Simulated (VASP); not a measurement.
A run of VASP 6.6.1 is set up as follows.

The input INCAR:

```
PREC = Accurate
ENCUT = 520
EDIFF = 1E-6
ISMEAR = -1
SIGMA = 0.1
LREAL = F
LASPH = T
NELM = 120
ALGO = Normal
ISIF = 2
LWAVE = F
LCHARG = F
GGA = PE
NBANDS = 90
GGA_COMPAT = F
NELMDL = -8
```

KPOINTS

```
regular mesh
0
Gamma
  2 2 1
```

Contents of POSCAR:

```
H2W8C8N
1.0
    5.8031600000      0.0000000000      0.0000000000
   -2.9015800000      5.0256840000      0.0000000000
    0.0000000000      0.0000000000     17.2580050000
W C N H
8 8 1 2
Direct
    0.0000000000      0.0000000000      0.0579441251
    0.0062511284     -0.0199972780      0.2206396394
   -0.0000059017      0.4999916429      0.0579441251
    0.0070186396      0.4906396821      0.2143295242
    0.5000034464      0.0000000000      0.0579441251
    0.5193139018      0.0054320964      0.2197067390
    0.4999975447      0.4999916429      0.0579441251
    0.5069453181      0.5231924649      0.2226445061
    0.3427142990      0.1947993547      0.1410823557
    0.3313727470      0.1457513047      0.2901841783
    0.3464888197      0.6696799878      0.1337060686
    0.3059021360      0.6623973971      0.2880112736
    0.8794101632      0.1881932887      0.1311912935
    0.8533343194      0.1706434388      0.2945879318
    0.8444459212      0.6829916087      0.1411113278
    0.8932311231      0.7370340037      0.3094216278
   -0.2082073133     -0.4114862773      0.3637790115
   -0.1646440838      0.1853280071      0.3626259234
   -0.2685763355     -0.3256472154      0.4037546634
```

Potentials or basis: VASP PAW PBE potentials, release 64 (W_sv, C, N, H).

The run is started by

```bash
$ cat potpaw_PBE.64/W_sv/POTCAR potpaw_PBE.64/C/POTCAR potpaw_PBE.64/N/POTCAR potpaw_PBE.64/H/POTCAR > POTCAR
$ mpirun -np 1 vasp_std > vasp.out
```

Question: Predict the largest force.

Answer: 5.240 eV/Å.

Question: Predict the band gap on the k mesh.

Answer: Zero (an odd number of electrons rules out a gap without spin polarisation).

Forces on the atoms (eV/Å):
```
W    1.113  0.130 -0.557
W   -1.066  5.077  0.744
W    0.034  0.945 -1.359
W    0.078  0.782  2.846
W    0.343  0.865 -0.199
W   -2.001  0.505  2.447
W    0.716  0.161  0.225
W    0.272 -3.336  1.112
C    0.940 -0.942 -1.474
C    1.102  0.617 -1.508
C   -0.277  0.009 -0.034
C    1.061  0.549 -0.869
C   -1.858 -1.827  0.746
C   -0.385 -0.245  0.841
C    0.107 -1.926 -2.492
C    0.758 -0.083 -1.461
N   -0.637 -0.873  2.254
H    0.409 -0.172 -2.332
H   -0.710 -0.237  1.069
```

Caveat: the k points lie up to 0.63 Å⁻¹ apart, too coarse for converged energies and pressures of a metal; the atoms stand as in a frame of molecular dynamics; there is no dipole correction, which matters where the two faces differ; spin-orbit coupling is left out, which moves the levels of the heavy elements; an odd number of electrons without spin polarisation forces a metal; a magnetic or distorted state may lie lower.

The PBE single point behind this (19 atoms in its input) needed 14 min on one MPI rank of Intel Xeon 8259CL. The host was shared with other jobs, which can slow a run.
